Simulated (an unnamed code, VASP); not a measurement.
PdPtCl4: VASP beside the unnamed code

```
CELL_PARAMETERS angstrom
0.00000 3.96152 3.96152
3.96152 0.00000 3.96152
3.96152 3.96152 0.00000
ATOMIC_POSITIONS crystal
Pd 0.75000 0.75000 0.75000
Pt 0.00000 0.00000 0.00000
Cl 0.87551 0.37483 0.37483
Cl 0.37483 0.37483 0.37483
Cl 0.37483 0.87551 0.37483
Cl 0.37483 0.37483 0.87551
```

Change from the starting cell: species swapped into the TbCu4Ag type (F-43m, No. 216).

Alike in both runs: functional PBE; k mesh 8 × 8 × 8; occupations gaussian, width 0.1 eV; collinear spin.

The unnamed code relaxed the structure, and its values are those at the end. VASP's run is a single point on that final structure, the one shown.

|  | VASP | unnamed code |
| --- | --- | --- |
| version | VASP 6.6.1 | unnamed code |
| potentials or method | VASP PAW PBE potentials, release 64 (Pd, Pt, Cl) | scalar-relativistic, plane waves, PAW |
| plane-wave cutoff (eV) | 520 | 420 |
| valence electrons in the cell | 48 | 64 |

The unnamed code gave:

- gap on the k mesh at the Fermi level (eV): none
- pressure (GPa): 0.0
- net moment per atom (μB): 0.11
- size of the moment on the site where the two differ most (μB): 0.30

Question: Estimate VASP's values.

Answer: gap on the k mesh at the Fermi level (eV): none; pressure (GPa): -0.1; net moment per atom (μB): 0.11; size of the moment on the site where the two differ most (μB): 0.31.

Site moments also hang on the region over which each program counts them. A gap of «none» marks a metal or a gap that the smearing closes. With one functional, cell and mesh, what is left measures potentials, basis and numerics. VASP's potentials hold 48 valence electrons a cell and the unnamed code's 64, so a difference there can come from the potentials and not from the codes.

Neither program's run includes spin-orbit coupling.

Run times:

|  | VASP | unnamed code |
| --- | --- | --- |
| wall time | not given | 87 s |
| run on | 1 core | 1 thread |
| processor | Intel Xeon 6975P-C (Granite Rapids) | Arm Neoverse V1 |
| launch command | `mpirun -np 1 vasp_std > vasp.out` | `dft run input.yaml --threads 1 --pin off --max-ram 2048MiB --backend cpu --events-out ev --progress --plain --runs-dir out` |

Each run was timed once on a shared host, so it is rough. The unnamed code's time covers its whole relaxation, of 2 steps. The unnamed code was a development build. These times show the scale of the cost.
